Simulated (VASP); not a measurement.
# SiC in VASP: single point with PBE+D3(BJ)

Aim: the single point of SiC with PBE+D3(BJ).

Everything below comes from runs of VASP 6.6.1. Logs are shortened: lines on timing, memory, paths and dates and some standing lists are left out, and cuts for length are marked.

## 1. The cell of the first run

The cell holds a slab with vacuum, 8 atoms: a = 6.224 Å, b = 6.224 Å, c = 21.080 Å, α = 90.00°, β = 90.00°, γ = 120.00°.

## 2. Single point, PBE+D3(BJ)

Input file INCAR:

```
PREC = Accurate ; ENCUT = 520
EDIFF = 1E-6 ; ISMEAR = 0
SIGMA = 0.04 ; LREAL = False
LASPH = True ; NELM = 120
ALGO = Normal ; ISIF = 2
LWAVE = False ; LCHARG = False
LDIPOL = True ; IDIPOL = 3
DIPOL = 0.5 0.5 0.647 ; GGA = PE
IVDW = 12 ; NBANDS = 26
GGA_COMPAT = False ; NELMDL = -8
```

Input file KPOINTS:

```
regular mesh
0
Gamma
  6 6 1
```

Input file POSCAR:

```
SiC
1.0
    0.0000000000      6.2244283507      0.0000000000
   -5.3905130757     -3.1122141754      0.0000000000
    0.0000000000      0.0000000000     21.0800000000
Si C
4 4
Direct
    0.3333333333      0.5000000000      0.6459700330
    0.3332195745      1.0006236259      0.6469391264
    0.8338497531      0.5013620300      0.6459601314
    0.8324793950      1.0005012909      0.6459590486
    0.5008877366      0.3339201011      0.6474256211
    0.4988475324      0.8329579922      0.6474259104
    0.9998870784      0.3339497634      0.6458228001
    0.9999275737      0.8349903519      0.6474165496
```

Potentials or basis: VASP PAW PBE potentials, release 64 (Si, C).

Started as:

```
cat potpaw_PBE.64/Si/POTCAR potpaw_PBE.64/C/POTCAR > POTCAR
mpirun -np 1 vasp_std > vasp.out
```

OUTCAR:

```text
PREC = Accurate
   ENCUT = 520
   EDIFF = 1E-6
   ISMEAR = 0
   LREAL = False
   LASPH = True
   NELM = 120
   ISIF = 2
   GGA = PE
   IVDW = 12
   NELMDL = -8
 IVDW          = 12

 ion  position               nearest neighbor table
   1  0.333  0.500  0.646-   6 1.80   7 1.80   5 1.80   2 3.11   4 3.11   3 3.11   3 3.11   4 3.11
                             2 3.12
   2  0.333  0.001  0.647-   8 1.80   6 1.80   5 1.80   3 3.11   1 3.11   4 3.11   4 3.12   1 3.12
                             3 3.12
   3  0.834  0.501  0.646-   5 1.80   7 1.80   8 1.80   2 3.11   4 3.11   1 3.11   1 3.11   4 3.11
                             2 3.12
   4  0.832  0.001  0.646-   8 1.80   7 1.80   6 1.80   2 3.11   1 3.11   3 3.11   3 3.11   1 3.11
                             2 3.12
   5  0.501  0.334  0.647-   3 1.80   2 1.80   1 1.80
   6  0.499  0.833  0.647-   1 1.80   2 1.80   4 1.80
   7  1.000  0.334  0.646-   1 1.80   4 1.80   3 1.80
   8  1.000  0.835  0.647-   4 1.80   2 1.80   3 1.80

  LATTYP: Found a hexagonal cell.
 ALAT       =     6.2244283507
 C/A-ratio  =     3.3866563823

  Lattice vectors:

 A1 = (   0.0000000000,   6.2244283507,   0.0000000000)
 A2 = (  -5.3905130757,  -3.1122141754,   0.0000000000)
 A3 = (   0.0000000000,   0.0000000000,  21.0800000000)

Analysis of symmetry for initial positions (statically):
=====================================================================
 Subroutine PRICEL returns:
 Original cell was already a primitive cell.

 Routine SETGRP: Setting up the symmetry group for a
 hexagonal supercell.

 Subroutine GETGRP returns: Found  1 space group operations
 (whereof  1 operations were pure point group operations)
 out of a pool of 24 trial point group operations.

The static configuration has the point symmetry C_1 .

Analysis of symmetry for dynamics (positions and initial velocities):
=====================================================================
 Subroutine PRICEL returns:
 Original cell was already a primitive cell.

 Routine SETGRP: Setting up the symmetry group for a
 hexagonal supercell.

 Subroutine GETGRP returns: Found  1 space group operations
 (whereof  1 operations were pure point group operations)
 out of a pool of 24 trial point group operations.

The dynamic configuration has the point symmetry C_1 .

 Subroutine INISYM returns: Found  1 space group operations
 (whereof  1 operations are pure point group operations),
 and found     1 'primitive' translations

----------------------------------------------------------------------------------------

                                     Primitive cell

  volume of cell :     707.2943

  direct lattice vectors                    reciprocal lattice vectors
     0.000000000  6.224428351  0.000000000    -0.092755549  0.160657324  0.000000000
    -5.390513076 -3.112214175  0.000000000    -0.185511098  0.000000000  0.000000000
     0.000000000  0.000000000 21.080000000     0.000000000  0.000000000  0.047438330

  length of vectors
     6.224428351  6.224428351 21.080000000     0.185511098  0.185511098  0.047438330

  position of ions in fractional coordinates (direct lattice)
     0.333333333  0.500000000  0.645970033
     0.333219574  0.000623626  0.646939126
     0.833849753  0.501362030  0.645960131
     0.832479395  0.000501291  0.645959049
     0.500887737  0.333920101  0.647425621
     0.498847532  0.832957992  0.647425910
     0.999887078  0.333949763  0.645822800
     0.999927574  0.834990352  0.647416550

  ion indices of the primitive-cell ions
   primitive index   ion index
                 1           1
                 2           2
                 3           3
                 4           4
                 5           5
                 6           6
                 7           7
                 8           8

----------------------------------------------------------------------------------------

 KPOINTS: regular mesh

Automatic generation of k-mesh.
 Grid dimensions read from file:
 generate k-points for:    6    6    1

 Generating k-lattice:

  Cartesian coordinates                     Fractional coordinates (reciprocal lattice)
    -0.015459258  0.026776221  0.000000000     0.166666667 -0.000000000  0.000000000
    -0.030918516  0.000000000  0.000000000     0.000000000  0.166666667  0.000000000
     0.000000000  0.000000000  0.047438330     0.000000000  0.000000000  1.000000000

  Length of vectors
     0.030918516  0.030918516  0.047438330

  Shift w.r.t. Gamma in fractional coordinates (k-lattice)
     0.000000000  0.000000000  0.000000000

 Subroutine IBZKPT returns following result:
 ===========================================

 Found     20 irreducible k-points:

 Following reciprocal coordinates:
            Coordinates               Weight
  0.000000  0.000000  0.000000      1.000000
  0.166667  0.000000  0.000000      2.000000
  0.000000  0.166667  0.000000      2.000000
 -0.166667  0.166667  0.000000      2.000000
  0.333333  0.000000  0.000000      2.000000
  0.000000  0.333333  0.000000      2.000000
[... 12 lines left out ...]
  0.500000 -0.166667  0.000000      2.000000
  0.333333  0.333333  0.000000      2.000000
   k-points           NKPTS =     20   k-points in BZ     NKDIM =     20   number of bands    NBANDS=     26
   number of dos      NEDOS =    301   number of ions     NIONS =      8
   total plane-waves  NPLWV = 368640
   dimension x,y,z NGX =    48 NGY =   48 NGZ =  160
   dimension x,y,z NGXF=    96 NGYF=   96 NGZF=  320
   ions per type =               4   4
   NGX,Y,Z   is equivalent  to a cutoff of  12.82, 12.82, 12.62 a.u.
   NGXF,Y,Z  is equivalent  to a cutoff of  25.64, 25.64, 25.24 a.u.
 SYSTEM =  unknown system
   PREC   = accura    normal or accurate (medium, high low for compatibility)
   ISTART =      0    job   : 0-new  1-cont  2-samecut
   ICHARG =      2    charge: 1-file 2-atom 10-const
   ISPIN  =      1    spin polarized calculation?
   LNONCOLLINEAR =      F non collinear calculations
   LSORBIT =      F    spin-orbit coupling
   LASPH  =      T    aspherical Exc in radial PAW
   ENCUT  =  520.0 eV  38.22 Ry    6.18 a.u.  11.57 11.57 39.19*2*pi/ulx,y,z
   NELM   =    120;   NELMIN=  2; NELMDL= -8     # of ELM steps
   EDIFF  = 0.1E-05   stopping-criterion for ELM
   LREAL  =      F    real-space projection
   EDIFFG = 0.1E-04   stopping-criterion for IOM
   NSW    =      0    number of steps for IOM
   IBRION =     -1    ionic relax: 0-MD 1-quasi-New 2-CG
   NFREE  =      0    steps in history (QN), initial steepest desc. (CG)
   ISIF   =      2    stress and relaxation
   ISYM   =      2    0-nonsym 1-usesym 2-fastsym
   POTIM  = 0.5000    time-step for ionic-motion
   TEBEG  =    0.0;   TEEND  =   0.0 temperature during run
   PSTRESS=    0.0 pullay stress
   NELECT =      32.0000    total number of electrons
   NUPDOWN=      -1.0000    fix difference up-down
   EMIN   =  10.00;   EMAX   =-10.00  energy-range for DOS
   EFERMI =   0.00;   METHOD = LEGACY
   ISMEAR =     0;   SIGMA  =   0.04  broadening in eV -4-tet -1-fermi 0-gaus
   EFERMI_NEDOS =   21; number of points for ismear=-14 and -15
   IALGO  =     38    algorithm
   IMIX   =      4    mixing-type and parameters
     AMIX     =   0.40;   BMIX     =  1.00
     AMIX_MAG =   1.60;   BMIX_MAG =  1.00
  volume/ion in A,a.u.               =      88.41       596.63
  Fermi-wavevector in a.u.,A,eV,Ry     =   0.583344  1.102360  4.629930  0.340290
  Thomas-Fermi vector in A             =   1.628607
   LORBIT       =      0    0 simple, 1 ext, 2 COOP (PROOUT), +10 PAW based schemes
   GGA     = PE    functional components
   LHFCALC =     F    Hartree Fock is set to
   AEXX    =    0.0000 exact exchange contribution
   IVDW    =    12    specifies the selected vdW correction
   LEPSILON=     F    determine dielectric tensor
   LRPA    =     F    only Hartree local field effects (RPA)
 non-spin polarized calculation
 Gauss-broadening in eV      SIGMA  =   0.04
  energy-cutoff  :      520.00
  volume of cell :      707.29
 maximum number of plane-waves:     19094
 NGX is ok and might be reduce to    48
   NGX = 23   NGY = 23   NGZ = 79

 dipolmoment           0.000000      0.000000     -0.000000 electrons x Angstroem

 number of electron      32.0000002 magnetization

 dipolmoment           0.000000      0.000000      0.015810 electrons x Angstroem

 Free energy of the ion-electron system (eV)
  ---------------------------------------------------
  ext. energy  EPLUGINS =         0.00000000
  ---------------------------------------------------
  free energy    TOTEN  =       -56.19685389 eV

  energy without entropy =      -56.19685389  energy(sigma->0) =      -56.19685389

 E-fermi :  -3.2783     XC(G=0):  -2.0690

 val. band max:       -3.4804592925   @ k =   0.3333   0.3333   0.0000
 cond. band min:      -0.9830825772   @ k =   0.3333   0.3333   0.0000
 fundamental gap:      2.4973767153
 Fermi energy:        -3.2783412572

 k-point     1 :       0.0000    0.0000    0.0000
  band No.  band energies     occupation
      1     -17.1032      2.00000
      2     -14.2000      2.00000
      3     -14.1998      2.00000
      4     -14.1943      2.00000
      5     -11.3359      2.00000
      6     -11.3307      2.00000
[... 18 lines left out ...]
     25       1.5716      0.00000
     26       2.2117      0.00000

 k-point     2 :       0.1667    0.0000    0.0000
  band No.  band energies     occupation
      1     -16.9904      2.00000
      2     -14.6252      2.00000
      3     -14.2618      2.00000
      4     -14.2553      2.00000
      5     -11.1080      2.00000
      6     -11.0993      2.00000
[... 18 lines left out ...]
     25       1.7216      0.00000
     26       2.3791      0.00000

 k-point     3 :       0.0000    0.1667    0.0000
  band No.  band energies     occupation
      1     -16.9904      2.00000
      2     -14.6252      2.00000
      3     -14.2619      2.00000
      4     -14.2552      2.00000
      5     -11.1080      2.00000
      6     -11.0993      2.00000
[... 18 lines left out ...]
     25       1.7216      0.00000
     26       2.3791      0.00000

 k-point     4 :      -0.1667    0.1667    0.0000
  band No.  band energies     occupation
      1     -16.9904      2.00000
      2     -14.6252      2.00000
      3     -14.2618      2.00000
      4     -14.2552      2.00000
      5     -11.1080      2.00000
      6     -11.0993      2.00000
[... 18 lines left out ...]
     25       1.7216      0.00000
     26       2.3791      0.00000
[... 380 lines left out ...]
      1     -16.3276      2.00000
      2     -15.6962      2.00000
      3     -15.1049      2.00000
      4     -13.8420      2.00000
      5     -10.7463      2.00000
      6      -9.4844      2.00000
[... 18 lines left out ...]
     25       2.4631      0.00000
     26       2.7512      0.00000

 k-point    19 :       0.5000   -0.1667    0.0000
  band No.  band energies     occupation
      1     -16.3276      2.00000
      2     -15.6962      2.00000
      3     -15.1049      2.00000
      4     -13.8419      2.00000
      5     -10.7463      2.00000
      6      -9.4844      2.00000
[... 18 lines left out ...]
     25       2.4631      0.00000
     26       2.7511      0.00000

 k-point    20 :       0.3333    0.3333    0.0000
  band No.  band energies     occupation
      1     -15.7995      2.00000
      2     -15.7992      2.00000
      3     -15.7938      2.00000
      4     -13.6149      2.00000
      5     -10.7487      2.00000
      6      -9.0905      2.00000
[... 18 lines left out ...]
     25       2.9042      0.00000
     26       2.9068      0.00000

------------------------ aborting loop because EDIFF is reached ----------------------------------------

 vacuum level on the upper side and lower side of the slab       (xc-potential included)        -0.098        -0.180

 Edisp (eV)   -0.96602

 E8    (eV) :    -0.3833

  FORCE on cell =-STRESS in cart. coord.  units (eV):
  Direction    XX          YY          ZZ          XY          YZ          ZX
  --------------------------------------------------------------------------------------
  -------------------------------------------------------------------------------------
  Total      -3.21215    -3.21263    -0.03706    -0.00011    -0.00000    -0.00003
  in kB      -7.27622    -7.27731    -0.08395    -0.00024    -0.00001    -0.00006
  external pressure =       -4.88 kB  Pullay stress =        0.00 kB

 VOLUME and BASIS-vectors are now :
 -----------------------------------------------------------------------------
  energy-cutoff  :      520.00
  volume of cell :      707.29
      direct lattice vectors                 reciprocal lattice vectors
     0.000000000  6.224428351  0.000000000    -0.092755549  0.160657324  0.000000000
    -5.390513076 -3.112214175  0.000000000    -0.185511098  0.000000000  0.000000000
     0.000000000  0.000000000 21.080000000     0.000000000  0.000000000  0.047438330

 POSITION                                       TOTAL-FORCE (eV/Angst)
 -----------------------------------------------------------------------------------
     -2.69526      0.51870     13.61705         0.037100     -0.003763      0.121792
     -0.00336      2.07216     13.63748        -0.000511      0.000274      0.024422
     -2.70260      3.62989     13.61684        -0.013877      0.033612      0.123031
     -0.00270      5.18015     13.61682        -0.022351     -0.029807      0.123222
     -1.80000      2.07851     13.64773        -0.008502     -0.093049     -0.113993
     -4.49007      0.51270     13.64774        -0.076378      0.054206     -0.114042
     -1.80016      5.18440     13.61394        -0.000204     -0.000354     -0.050637
     -4.50103      3.62531     13.64754         0.084724      0.038883     -0.113794
 -----------------------------------------------------------------------------------
    total drift:                                0.000119      0.000090     -0.000096

  FREE ENERGIE OF THE ION-ELECTRON SYSTEM (eV)
  ---------------------------------------------------
  free  energy   TOTEN  =       -57.1628753608 eV

  energy  without entropy=      -57.1628753608  energy(sigma->0) =      -57.16287536

 vacuum level on the upper side and lower side of the slab         1.509         1.426
```

Run time: 15 min. Hardware: 1 thread of Oxide Virtual Turin-like, shared host; peak memory 0.83 GiB.

What came out:

| Property | Result |
| --- | --- |
| Free energy | -57.1629 eV |
| Largest force | 0.148 eV/Å |
| Band gap on the k mesh | 2.50 eV |
| Dispersion energy per atom | -0.121 eV |

Forces in eV/Å, atoms in the order of the input:
```
Si   0.037 -0.004  0.122
Si  -0.001  0.000  0.024
Si  -0.014  0.034  0.123
Si  -0.022 -0.030  0.123
C   -0.009 -0.093 -0.114
C   -0.076  0.054 -0.114
C    0.000  0.000 -0.051
C    0.085  0.039 -0.114
```
